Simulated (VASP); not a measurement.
# CrO2 in VASP: single point with r2SCAN

Aim: the single point of CrO2 with r2SCAN.

Program: VASP 6.6.1. These are calculated values, not measurements. Logs are shortened: lines on timing, memory, paths and dates and some standing lists are left out, and cuts for length are marked.

## (1) The cell of the first run

The cell holds a slab with vacuum, 3 atoms: a = 2.599 Å, b = 2.599 Å, c = 13.726 Å, α = 90.00°, β = 90.00°, γ = 120.00°.

## (2) Single point, r2SCAN

Contents of POSCAR:

```
CrO2
1.0
    2.5993275237      0.0000000000      0.0000000000
   -1.2996637618      2.2510836683      0.0000000000
    0.0000000000      0.0000000000     13.7264214245
Cr O
1 2
Direct
    0.3333333333      0.6666666667      0.0000000000
    0.6666666667      0.3333333333      0.9165771657
    0.6666666667      0.3333333333      0.0834228343
```

Contents of INCAR.step1:

```
SYSTEM = CrO2
PREC = Accurate
ENCUT = 770
ISMEAR = 0
SIGMA = 0.02
LREAL = .FALSE.
LASPH = .TRUE.
NELM = 120
NBANDS = 20
GGA = PE
ALGO = Normal
EDIFF = 1E-5
LWAVE = .TRUE.
LCHARG = .FALSE.
GGA_COMPAT = .FALSE.
```

Contents of INCAR.step2:

```
SYSTEM = CrO2
PREC = Accurate
ENCUT = 770
EDIFF = 1E-6
ISMEAR = 0
SIGMA = 0.02
LREAL = .FALSE.
LASPH = .TRUE.
NELM = 120
ALGO = Normal
ISIF = 2
LWAVE = .FALSE.
LCHARG = .TRUE.
METAGGA = R2SCAN
LMIXTAU = .TRUE.
LELF = .TRUE.
LVHAR = .TRUE.
NBANDS = 20
ISTART = 1
GGA_COMPAT = .FALSE.
```

Contents of KPOINTS:

```
regular mesh
0
G
  15 15 4
  0 0 0
```

Potentials or basis: VASP PAW PBE potentials, release 64 (Cr_sv, O).

Command:

```
$ cat potpaw_PBE.64/Cr_sv/POTCAR potpaw_PBE.64/O/POTCAR > POTCAR
$ cp INCAR.step1 INCAR
$ mpirun -np 1 vasp_std > vasp.out
$ cp INCAR.step2 INCAR
$ mpirun -np 1 vasp_std > vasp.out
```

OUTCAR:

```text
SYSTEM = CrO2
   PREC = Accurate
   ENCUT = 770
   EDIFF = 1E-6
   ISMEAR = 0
   LREAL = .FALSE.
   LASPH = .TRUE.
   NELM = 120
   ISIF = 2
   METAGGA = R2SCAN
   ISTART = 1

 ion  position               nearest neighbor table
   1  0.333  0.667  0.000-   2 1.89   3 1.89   2 1.89   3 1.89   2 1.89   3 1.89
   2  0.667  0.333  0.917-   1 1.89   1 1.89   1 1.89
   3  0.667  0.333  0.083-   1 1.89   1 1.89   1 1.89

  LATTYP: Found a hexagonal cell.
 ALAT       =     2.5993275237
 C/A-ratio  =     5.2807586960

  Lattice vectors:

 A1 = (   2.5993275237,   0.0000000000,   0.0000000000)
 A2 = (  -1.2996637618,   2.2510836683,   0.0000000000)
 A3 = (   0.0000000000,   0.0000000000,  13.7264214245)

Analysis of symmetry for initial positions (statically):
=====================================================================
 Subroutine PRICEL returns:
 Original cell was already a primitive cell.

 Routine SETGRP: Setting up the symmetry group for a
 hexagonal supercell.

 Subroutine GETGRP returns: Found 12 space group operations
 (whereof 12 operations were pure point group operations)
 out of a pool of 24 trial point group operations.

The static configuration has the point symmetry D_3h.

Analysis of symmetry for dynamics (positions and initial velocities):
=====================================================================
 Subroutine PRICEL returns:
 Original cell was already a primitive cell.

 Routine SETGRP: Setting up the symmetry group for a
 hexagonal supercell.

 Subroutine GETGRP returns: Found 12 space group operations
 (whereof 12 operations were pure point group operations)
 out of a pool of 24 trial point group operations.

The dynamic configuration has the point symmetry D_3h.

 Subroutine INISYM returns: Found 12 space group operations
 (whereof 12 operations are pure point group operations),
 and found     1 'primitive' translations

----------------------------------------------------------------------------------------

                                     Primitive cell

  volume of cell :      80.3175

  direct lattice vectors                    reciprocal lattice vectors
     2.599327524  0.000000000  0.000000000     0.384714889  0.222115245  0.000000000
    -1.299663762  2.251083668  0.000000000     0.000000000  0.444230490  0.000000000
     0.000000000  0.000000000 13.726421424     0.000000000  0.000000000  0.072852200

  length of vectors
     2.599327524  2.599327524 13.726421424     0.444230490  0.444230490  0.072852200

  position of ions in fractional coordinates (direct lattice)
     0.333333333  0.666666667  0.000000000
     0.666666667  0.333333333  0.916577166
     0.666666667  0.333333333  0.083422834

  ion indices of the primitive-cell ions
   primitive index   ion index
                 1           1
                 2           2
                 3           3

----------------------------------------------------------------------------------------

 KPOINTS: regular mesh

Automatic generation of k-mesh.
 Grid dimensions read from file:
 generate k-points for:   15   15    4

 Generating k-lattice:

  Cartesian coordinates                     Fractional coordinates (reciprocal lattice)
     0.025647659  0.014807683  0.000000000     0.066666667  0.000000000  0.000000000
     0.000000000  0.029615366  0.000000000     0.000000000  0.066666667  0.000000000
     0.000000000  0.000000000  0.018213050     0.000000000  0.000000000  0.250000000

  Length of vectors
     0.029615366  0.029615366  0.018213050

  Shift w.r.t. Gamma in fractional coordinates (k-lattice)
     0.000000000  0.000000000  0.000000000

 Subroutine IBZKPT returns following result:
 ===========================================

 Found     81 irreducible k-points:

 Following reciprocal coordinates:
            Coordinates               Weight
  0.000000  0.000000  0.000000      1.000000
  0.066667  0.000000  0.000000      6.000000
  0.133333 -0.000000  0.000000      6.000000
  0.200000  0.000000  0.000000      6.000000
  0.266667 -0.000000  0.000000      6.000000
  0.333333  0.000000  0.000000      6.000000
[... 16 lines left out ...]
  0.333333  0.200000  0.000000     12.000000
  0.400000  0.200000  0.000000      6.000000
 [... further k-points ...]
   k-points           NKPTS =     81   k-points in BZ     NKDIM =     81   number of bands    NBANDS=     20
   number of dos      NEDOS =    301   number of ions     NIONS =      3
   total plane-waves  NPLWV =  72576
   dimension x,y,z NGX =    24 NGY =   24 NGZ =  126
   dimension x,y,z NGXF=    48 NGYF=   48 NGZF=  252
   ions per type =               1   2
   NGX,Y,Z   is equivalent  to a cutoff of  15.35, 15.35, 15.26 a.u.
   NGXF,Y,Z  is equivalent  to a cutoff of  30.70, 30.70, 30.52 a.u.
 SYSTEM =  CrO2
   PREC   = accura    normal or accurate (medium, high low for compatibility)
   ISTART =      1    job   : 0-new  1-cont  2-samecut
   ICHARG =      0    charge: 1-file 2-atom 10-const
   ISPIN  =      1    spin polarized calculation?
   LNONCOLLINEAR =      F non collinear calculations
   LSORBIT =      F    spin-orbit coupling
   LASPH  =      T    aspherical Exc in radial PAW
   ENCUT  =  770.0 eV  56.59 Ry    7.52 a.u.   5.88  5.88 31.06*2*pi/ulx,y,z
   NELM   =    120;   NELMIN=  2; NELMDL=  0     # of ELM steps
   EDIFF  = 0.1E-05   stopping-criterion for ELM
   LREAL  =      F    real-space projection
   EDIFFG = 0.1E-04   stopping-criterion for IOM
   NSW    =      0    number of steps for IOM
   IBRION =     -1    ionic relax: 0-MD 1-quasi-New 2-CG
   NFREE  =      0    steps in history (QN), initial steepest desc. (CG)
   ISIF   =      2    stress and relaxation
   ISYM   =      2    0-nonsym 1-usesym 2-fastsym
   POTIM  = 0.5000    time-step for ionic-motion
   TEBEG  =    0.0;   TEEND  =   0.0 temperature during run
   PSTRESS=    0.0 pullay stress
   NELECT =      26.0000    total number of electrons
   NUPDOWN=      -1.0000    fix difference up-down
   EMIN   =  10.00;   EMAX   =-10.00  energy-range for DOS
   EFERMI =   0.00;   METHOD = LEGACY
   ISMEAR =     0;   SIGMA  =   0.02  broadening in eV -4-tet -1-fermi 0-gaus
   EFERMI_NEDOS =   21; number of points for ismear=-14 and -15
   IALGO  =     38    algorithm
   IMIX   =      4    mixing-type and parameters
     AMIX     =   0.40;   BMIX     =  1.00
     AMIX_MAG =   1.60;   BMIX_MAG =  1.00
  volume/ion in A,a.u.               =      26.77       180.67
  Fermi-wavevector in a.u.,A,eV,Ry     =   1.124077  2.124197 17.191621  1.263548
  Thomas-Fermi vector in A             =   2.260747
   LORBIT       =      0    0 simple, 1 ext, 2 COOP (PROOUT), +10 PAW based schemes
   METAGGA = R2SCAN    functional components
   LHFCALC =     F    Hartree Fock is set to
   AEXX    =    0.0000 exact exchange contribution
   IVDW    =     0    specifies the selected vdW correction
   LEPSILON=     F    determine dielectric tensor
   LRPA    =     F    only Hartree local field effects (RPA)
 non-spin polarized calculation
 Gauss-broadening in eV      SIGMA  =   0.02
  energy-cutoff  :      770.00
  volume of cell :       80.32
 maximum number of plane-waves:      3920
 NGX is ok and might be reduce to    24
   NGX = 11   NGY = 11   NGZ = 63

 number of electron      26.0000009 magnetization

 Free energy of the ion-electron system (eV)
  ---------------------------------------------------
  ext. energy  EPLUGINS =         0.00000000
  ---------------------------------------------------
  free energy    TOTEN  =       -32.46924281 eV

  energy without entropy =      -32.46924281  energy(sigma->0) =      -32.46924281

 E-fermi :  -2.4303     XC(G=0):  -4.7945

 val. band max:       -2.5778183282   @ k =   0.0000   0.0000   0.2500
 cond. band min:      -2.1607652961   @ k =   0.3333   0.3333   0.5000
 fundamental gap:      0.4170530322
 Fermi energy:        -2.4303362145

 k-point     1 :       0.0000    0.0000    0.0000
  band No.  band energies     occupation
      1     -78.5029      2.00000
      2     -48.5444      2.00000
      3     -48.3583      2.00000
      4     -48.3583      2.00000
      5     -24.4060      2.00000
      6     -22.5469      2.00000
[... 12 lines left out ...]
     19       5.3161      0.00000
     20       5.5236      0.00000

 k-point     2 :       0.0667    0.0000    0.0000
  band No.  band energies     occupation
      1     -78.4983      2.00000
      2     -48.5380      2.00000
      3     -48.3882      2.00000
      4     -48.3646      2.00000
      5     -24.3389      2.00000
      6     -22.5329      2.00000
[... 12 lines left out ...]
     19       5.5016      0.00000
     20       5.6533      0.00000

 k-point     3 :       0.1333   -0.0000    0.0000
  band No.  band energies     occupation
      1     -78.4852      2.00000
      2     -48.5197      2.00000
      3     -48.4721      2.00000
      4     -48.3824      2.00000
      5     -24.1480      2.00000
      6     -22.4926      2.00000
[... 12 lines left out ...]
     19       6.0370      0.00000
     20       6.0628      0.00000

 k-point     4 :       0.2000    0.0000    0.0000
  band No.  band energies     occupation
      1     -78.4659      2.00000
      2     -48.5943      2.00000
      3     -48.4927      2.00000
      4     -48.4085      2.00000
      5     -23.8627      2.00000
      6     -22.4314      2.00000
[... 12 lines left out ...]
     19       6.6656      0.00000
     20       6.9173      0.00000

 k-point     5 :       0.2667   -0.0000    0.0000
  band No.  band energies     occupation
      1     -78.4436      2.00000
      2     -48.7329      2.00000
      3     -48.4616      2.00000
      4     -48.4383      2.00000
      5     -23.5286      2.00000
      6     -22.3582      2.00000
[... 12 lines left out ...]
     19       7.5328      0.00000
     20       7.8848      0.00000
[... 353 lines left out ...]
      6     -22.2596      2.00000
[... 12 lines left out ...]
     19       8.8805      0.00000
     20       9.0454      0.00000

 k-point    22 :       0.2667    0.2000    0.0000
  band No.  band energies     occupation
      1     -78.4014      2.00000
      2     -48.8969      2.00000
      3     -48.5914      2.00000
      4     -48.4026      2.00000
      5     -22.8805      2.00000
      6     -22.1968      2.00000
[... 12 lines left out ...]
     19       9.7008      0.00000
     20      10.0861      0.00000

 k-point    23 :       0.3333    0.2000    0.0000
  band No.  band energies     occupation
      1     -78.3906      2.00000
      2     -48.9358      2.00000
      3     -48.6319      2.00000
      4     -48.3876      2.00000
      5     -22.7131      2.00000
      6     -22.1519      2.00000
[... 12 lines left out ...]
     19      11.1472      0.00000
     20      11.4862      0.00000

 k-point    24 :       0.4000    0.2000    0.0000
  band No.  band energies     occupation
      1     -78.3868      2.00000
      2     -48.9489      2.00000
      3     -48.6467      2.00000
      4     -48.3823      2.00000
      5     -22.6535      2.00000
      6     -22.1355      2.00000
[... 12 lines left out ...]
     19      12.5969      0.00000
     20      12.7154      0.00000

 [... further k-points ...]

------------------------ aborting loop because EDIFF is reached ----------------------------------------

  FORCE on cell =-STRESS in cart. coord.  units (eV):
  Direction    XX          YY          ZZ          XY          YZ          ZX
  --------------------------------------------------------------------------------------
  -------------------------------------------------------------------------------------
  Total        0.0503323      0.0503323     -0.0035834      0.0000000     -0.0000000      0.0000000
  in kB        1.0040320      1.0040320     -0.0714810      0.0000000     -0.0000000      0.0000000
  external PRESSURE =       0.6455277 kB  Pullay stress =       0.0000000 kB

 VOLUME and BASIS-vectors are now :
 -----------------------------------------------------------------------------
  energy-cutoff  :      770.00
  volume of cell :       80.32
      direct lattice vectors                 reciprocal lattice vectors
     2.599327524  0.000000000  0.000000000     0.384714889  0.222115245  0.000000000
    -1.299663762  2.251083668  0.000000000     0.000000000  0.444230490  0.000000000
     0.000000000  0.000000000 13.726421424     0.000000000  0.000000000  0.072852200

 POSITION                                       TOTAL-FORCE (eV/Angst)
 -----------------------------------------------------------------------------------
     -0.00000      1.50072      0.00000        -0.000000      0.000000      0.000000
      1.29966      0.75036     12.58132         0.000000      0.000000     -0.020205
      1.29966      0.75036      1.14510        -0.000000     -0.000000      0.020205
 -----------------------------------------------------------------------------------
    total drift:                                0.000000     -0.000000      0.000000

  FREE ENERGIE OF THE ION-ELECTRON SYSTEM (eV)
  ---------------------------------------------------
  free  energy   TOTEN  =       -32.4692428090 eV

  energy  without entropy=      -32.4692428090  energy(sigma->0) =      -32.46924281
```

Run time: 11 min. Hardware: 1 thread of AMD EPYC 9R45 (Zen 5), shared host; peak memory 0.39 GiB.

What came out:

| Quantity | Value |
| --- | --- |
| Free energy | -32.4692 eV |
| Largest force | 0.020 eV/Å |
| Band gap on the k mesh | 0.42 eV (least direct gap 1.69 eV) |

Forces on the atoms (eV/Å):
```
Cr   0.000  0.000  0.000
O    0.000  0.000 -0.020
O    0.000  0.000  0.020
```

Caveat: there is no dipole correction, which matters where the two faces differ; the PAW data sets were made with another functional, which shifts forces and pressure a little; the run has no spin polarisation. Spin polarisation is off, so any magnetic state and its effect on volume and gap are missing.
